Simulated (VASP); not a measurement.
# HfS2 in VASP: single point with LDA

Aim: the single point of HfS2 with LDA.

All numbers are computed with VASP 6.6.1; they aren't measurements. Logs are shortened: lines on timing, memory, paths and dates and some standing lists are left out, and cuts for length are marked.

## 1. The cell of the first run

The cell holds a slab with vacuum, 3 atoms: a = 3.539 Å, b = 3.539 Å, c = 23.340 Å, α = 90.00°, β = 90.00°, γ = 120.00°.

## 2. Single point, LDA

INCAR reads:

```
SYSTEM = HfS2
PREC = Accurate
ENCUT = 400
EDIFF = 1E-6
ISMEAR = 0
SIGMA = 0.04
LREAL = .FALSE.
LASPH = .TRUE.
NELM = 120
ALGO = Normal
ISIF = 2
LWAVE = .FALSE.
LCHARG = .FALSE.
LDIPOL = .TRUE.
IDIPOL = 3
DIPOL = 0.5 0.5 0.385
GGA = CA
NBANDS = 18
GGA_COMPAT = .FALSE.
NELMDL = -8
```

KPOINTS reads:

```
regular mesh
0
G
  12 12 1
  0 0 0
```

POSCAR reads:

```
HfS2
1.0
    3.5390006607      0.0000000000      0.0000000000
   -1.7695003304      3.0648644762      0.0000000000
    0.0000000000      0.0000000000     23.3400000000
S Hf
2 1
Direct
    0.3333333333      0.6666666667      0.3229626380
    0.6666666667      0.3333333333      0.4473379668
    0.0000000000      0.0000000000      0.3850823260
```

Potentials or basis: VASP PAW LDA potentials, release 64 (S, Hf_pv).

The run is started by

```sh
$ cat potpaw_LDA.64/S/POTCAR potpaw_LDA.64/Hf_pv/POTCAR > POTCAR
$ mpirun -np 1 vasp_std > vasp.out
```

OUTCAR:

```text
SYSTEM = HfS2
   PREC = Accurate
   ENCUT = 400
   EDIFF = 1E-6
   ISMEAR = 0
   LREAL = .FALSE.
   LASPH = .TRUE.
   NELM = 120
   ISIF = 2
   GGA = CA
   NELMDL = -8

 ion  position               nearest neighbor table
   1  0.333  0.667  0.323-   3 2.51   3 2.51   3 2.51
   2  0.667  0.333  0.447-   3 2.51   3 2.51   3 2.51
   3  0.000  0.000  0.385-   1 2.51   1 2.51   1 2.51   2 2.51   2 2.51   2 2.51

  LATTYP: Found a hexagonal cell.
 ALAT       =     3.5390006607
 C/A-ratio  =     6.5950821256

  Lattice vectors:

 A1 = (   3.5390006607,   0.0000000000,   0.0000000000)
 A2 = (  -1.7695003304,   3.0648644762,   0.0000000000)
 A3 = (   0.0000000000,   0.0000000000,  23.3400000000)

Analysis of symmetry for initial positions (statically):
=====================================================================
 Subroutine PRICEL returns:
 Original cell was already a primitive cell.

 Routine SETGRP: Setting up the symmetry group for a
 hexagonal supercell.

 Subroutine GETGRP returns: Found  6 space group operations
 (whereof  6 operations were pure point group operations)
 out of a pool of 24 trial point group operations.

The static configuration has the point symmetry C_3v.

Analysis of symmetry for dynamics (positions and initial velocities):
=====================================================================
 Subroutine PRICEL returns:
 Original cell was already a primitive cell.

 Routine SETGRP: Setting up the symmetry group for a
 hexagonal supercell.

 Subroutine GETGRP returns: Found  6 space group operations
 (whereof  6 operations were pure point group operations)
 out of a pool of 24 trial point group operations.

The dynamic configuration has the point symmetry C_3v.

 Subroutine INISYM returns: Found  6 space group operations
 (whereof  6 operations are pure point group operations),
 and found     1 'primitive' translations

----------------------------------------------------------------------------------------

                                     Primitive cell

  volume of cell :     253.1586

  direct lattice vectors                    reciprocal lattice vectors
     3.539000661  0.000000000  0.000000000     0.282565644  0.163139350  0.000000000
    -1.769500330  3.064864476  0.000000000     0.000000000  0.326278701  0.000000000
     0.000000000  0.000000000 23.340000000     0.000000000  0.000000000  0.042844901

  length of vectors
     3.539000661  3.539000661 23.340000000     0.326278701  0.326278701  0.042844901
[... 83 lines left out ...]
   ISIF   =      2    stress and relaxation
   ISYM   =      2    0-nonsym 1-usesym 2-fastsym
   POTIM  = 0.5000    time-step for ionic-motion
   TEBEG  =    0.0;   TEEND  =   0.0 temperature during run
   PSTRESS=    0.0 pullay stress
   NELECT =      22.0000    total number of electrons
   NUPDOWN=      -1.0000    fix difference up-down
   EMIN   =  10.00;   EMAX   =-10.00  energy-range for DOS
   EFERMI =   0.00;   METHOD = LEGACY
   ISMEAR =     0;   SIGMA  =   0.04  broadening in eV -4-tet -1-fermi 0-gaus
   EFERMI_NEDOS =   21; number of points for ismear=-14 and -15
   IALGO  =     38    algorithm
   IMIX   =      4    mixing-type and parameters
     AMIX     =   0.40;   BMIX     =  1.00
     AMIX_MAG =   1.60;   BMIX_MAG =  1.00
  volume/ion in A,a.u.               =      84.39       569.47
  Fermi-wavevector in a.u.,A,eV,Ry     =   0.725134  1.370304  7.154202  0.525819
  Thomas-Fermi vector in A             =   1.815779
   LORBIT       =      0    0 simple, 1 ext, 2 COOP (PROOUT), +10 PAW based schemes
   GGA     = CA    functional components
   LHFCALC =     F    Hartree Fock is set to
   AEXX    =    0.0000 exact exchange contribution
   IVDW    =     0    specifies the selected vdW correction
   LEPSILON=     F    determine dielectric tensor
   LRPA    =     F    only Hartree local field effects (RPA)
 non-spin polarized calculation
 Gauss-broadening in eV      SIGMA  =   0.04
  energy-cutoff  :      400.00
  volume of cell :      253.16
 maximum number of plane-waves:      4620
 NGX is ok and might be reduce to    24
   NGX = 11   NGY = 11   NGZ = 77

 dipolmoment           0.000000      0.000000     -0.000000 electrons x Angstroem

 number of electron      21.9999998 magnetization

 dipolmoment           0.000000      0.000000      0.000633 electrons x Angstroem

 Free energy of the ion-electron system (eV)
  ---------------------------------------------------
  ext. energy  EPLUGINS =         0.00000000
  ---------------------------------------------------
  free energy    TOTEN  =       -24.73681652 eV

  energy without entropy =      -24.73681652  energy(sigma->0) =      -24.73681652

 E-fermi :  -3.5710     XC(G=0):  -2.9821

 val. band max:       -3.8401599281   @ k =   0.0000   0.0000   0.0000
 cond. band min:      -2.9390051494   @ k =   0.5000  -0.0000   0.0000
 fundamental gap:      0.9011547787
 Fermi energy:        -3.5709698790

 k-point     1 :       0.0000    0.0000    0.0000
  band No.  band energies     occupation
      1     -34.2796      2.00000
      2     -34.1452      2.00000
      3     -34.1452      2.00000
      4     -16.9861      2.00000
      5     -15.4629      2.00000
      6      -8.3314      2.00000
[... 376 lines left out ...]
      5     -15.3269      2.00000
      6      -7.8516      2.00000
[... 10 lines left out ...]
     17       4.1071      0.00000
     18       5.1716      0.00000

------------------------ aborting loop because EDIFF is reached ----------------------------------------

 vacuum level on the upper side and lower side of the slab       (xc-potential included)        -0.082        -0.091

  FORCE on cell =-STRESS in cart. coord.  units (eV):
  Direction    XX          YY          ZZ          XY          YZ          ZX
  --------------------------------------------------------------------------------------
  -------------------------------------------------------------------------------------
  Total        0.3662316      0.3662316     -0.1819396     -0.0000000     -0.0000000     -0.0000000
  in kB        2.3177877      2.3177877     -1.1514500     -0.0000000     -0.0000000     -0.0000000
  external PRESSURE =       1.1613751 kB  Pullay stress =       0.0000000 kB

 VOLUME and BASIS-vectors are now :
 -----------------------------------------------------------------------------
  energy-cutoff  :      400.00
  volume of cell :      253.16
      direct lattice vectors                 reciprocal lattice vectors
     3.539000661  0.000000000  0.000000000     0.282565644  0.163139350  0.000000000
    -1.769500330  3.064864476  0.000000000     0.000000000  0.326278701  0.000000000
     0.000000000  0.000000000 23.340000000     0.000000000  0.000000000  0.042844901

 POSITION                                       TOTAL-FORCE (eV/Angst)
 -----------------------------------------------------------------------------------
     -0.00000      2.04324      7.53795         0.000000     -0.000000      0.039119
      1.76950      1.02162     10.44087        -0.000000      0.000000     -0.068538
      0.00000      0.00000      8.98782        -0.000000      0.000000      0.029419
 -----------------------------------------------------------------------------------
    total drift:                                0.000000     -0.000000      0.000447

  FREE ENERGIE OF THE ION-ELECTRON SYSTEM (eV)
  ---------------------------------------------------
  free  energy   TOTEN  =       -24.7368165205 eV

  energy  without entropy=      -24.7368165205  energy(sigma->0) =      -24.73681652

 vacuum level on the upper side and lower side of the slab         2.410         2.399
```

OSZICAR:

```text
N       E                     dE             d eps       ncg     rms          rms(c)
DAV:   1     0.954677768053E+02    0.95468E+02   -0.86598E+03   836   0.731E+02
DAV:   2    -0.151562404554E+02   -0.11062E+03   -0.10826E+03   888   0.166E+02
DAV:   3    -0.262634434957E+02   -0.11107E+02   -0.11061E+02   936   0.510E+01
[... 17 lines left out ...]
DAV:  21    -0.247367973691E+02   -0.93871E-05   -0.16278E-07   862   0.165E-03    0.707E-03
DAV:  22    -0.247368108862E+02   -0.13517E-04   -0.32520E-07   696   0.170E-03    0.208E-03
DAV:  23    -0.247368140919E+02   -0.32058E-05   -0.72802E-08   768   0.926E-04    0.129E-04
DAV:  24    -0.247368159947E+02   -0.19028E-05   -0.48918E-08   702   0.653E-04    0.432E-04
DAV:  25    -0.247368165205E+02   -0.52583E-06   -0.11344E-08   716   0.331E-04
   1 F= -.24736817E+02 E0= -.24736817E+02  d E =-.671629E-23
```

stdout:

```text
POSCAR found type information on POSCAR S Hf
 POSCAR found :  2 types and       3 ions
 scaLAPACK will be used
 LDA part: xc-table for (Slater(with rela. corr.)+CA(PZ))
 , standard interpolation
 POSCAR, INCAR and KPOINTS ok, starting setup
 FFT: planning ... GRIDC
 FFT: planning ... GRID_SOFT
 FFT: planning ... GRID
 WAVECAR not read
 entering main loop
```

Wall time 87 s (1 thread of AMD EPYC 7R43 (Zen 3), shared host); peak memory 0.22 GiB.

What came out:

```yaml
Free_energy: -24.7368 eV
Largest_force: 0.069 eV/Å
Band_gap_on_the_k_mesh: 0.90 eV (least direct gap 1.87 eV)
```

Forces on the atoms (eV/Å):
```
S    0.000  0.000  0.039
S    0.000  0.000 -0.069
Hf   0.000  0.000  0.029
```

Caveat: spin-orbit coupling is left out, which moves the levels of the heavy elements.
